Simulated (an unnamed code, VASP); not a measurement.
Two plane-wave programs on Si2W

File INCAR:

```
PREC = Accurate ; ENCUT = 520
EDIFF = 1E-6 ; ISMEAR = 0
SIGMA = 0.03 ; LREAL = F
LASPH = T ; NELM = 100
ALGO = Normal ; ISIF = 2
LWAVE = F ; LCHARG = F
GGA = CA ; NBANDS = 43
```

File KPOINTS:

```
regular mesh
0
Gamma
  9 9 6
```

Contents of POSCAR:

```
Si2W
1.0
    4.6797998650      0.0000000000      0.0000000000
   -2.3398999325      4.0528255677      0.0000000000
    0.0000000000      0.0000000000      6.2119663407
Si W
6 3
Direct
    0.8678328536      0.7356657073      0.5000000000
    0.1321671464      0.8678328536      0.8333333333
    0.7356657073      0.8678328536      0.1666666667
    0.1321671464      0.2643342927      0.5000000000
    0.8678328536      0.1321671464      0.8333333333
    0.2643342927      0.1321671464      0.1666666667
    0.0000000000      0.5000000000      0.1666666667
    0.5000000000      0.5000000000      0.8333333333
    0.5000000000      0.0000000000      0.5000000000
```

Input for the unnamed code:

```yaml
crystal:
  lattice:
    - [4.679799865, 0.0, 0.0]
    - [-2.3398999325, 4.0528255677, 0.0]
    - [0.0, 0.0, 6.2119663407]
  atoms:
    - { symbol: Si, position: [0.8678328536, 0.7356657073, 0.5] }
    - { symbol: Si, position: [0.1321671464, 0.8678328536, 0.8333333333] }
    - { symbol: Si, position: [0.7356657073, 0.8678328536, 0.1666666667] }
    - { symbol: Si, position: [0.1321671464, 0.2643342927, 0.5] }
    - { symbol: Si, position: [0.8678328536, 0.1321671464, 0.8333333333] }
    - { symbol: Si, position: [0.2643342927, 0.1321671464, 0.1666666667] }
    - { symbol: W, position: [0.0, 0.5, 0.1666666667] }
    - { symbol: W, position: [0.5, 0.5, 0.8333333333] }
    - { symbol: W, position: [0.5, 0.0, 0.5] }
basis:
  ecutwfc: 420
kpoints:
  mp_grid: { grid: [9, 9, 6] }
hamiltonian:
  xc: lda
  pseudopotentials: { kind: paw, paw: { folder: soft_1 } }
scf:
  occupations: { method: gaussian, width: 0.03 }
output:
  forces: true
  stress: true
  eigenvalues: true
  write_density: true
  write_potential: true
  elf: true
  volumetric_format: npy
```

Alike in both runs: task single point; functional LDA; k mesh 9 × 9 × 6; occupations gaussian, width 0.03 eV; no spin polarisation.

```csv
,VASP,unnamed code
version,VASP 6.6.1,unnamed code
potentials or method,"VASP PAW LDA potentials, release 64 (Si, W_sv), cutoff 520 eV","scalar-relativistic, plane waves, PAW"
valence electrons in the cell,66,66
```

The unnamed code gave:

| Quantity | Value |
| --- | --- |
| gap on the k mesh at the Fermi level (eV) | none |
| pressure (GPa) | 12.6 |
| traceless stress, the component that is largest in VASP (GPa) | 5.92 |
| rms of the force components (eV/Å) | 2.723 |

What did VASP give for the same quantities?

gap on the k mesh at the Fermi level (eV): none; pressure (GPa): 13.2; traceless stress, the component that is largest in VASP (GPa): 5.92; rms of the force components (eV/Å): 2.718.

LDA's correlation is that of Perdew and Zunger in VASP and of Perdew and Wang (1992) in the unnamed code. Atom by atom the forces differ by 0.005 eV/Å (rms over components). A gap of «none» marks a metal or a gap that the smearing closes.

Neither program's run includes spin-orbit coupling.

Time and hardware:

- unnamed code: 18 s of wall time on 4 threads of an Arm Neoverse N1, started by `dft run input.yaml --threads 4 --pin off --max-ram 8192MiB --backend cpu --events-out ev --progress --plain --runs-dir out`.

Each run was timed once on a host shared with other jobs, which can slow it. A run may also have computed things that aren't shown. The unnamed code was a development build. These times show the scale of the cost.
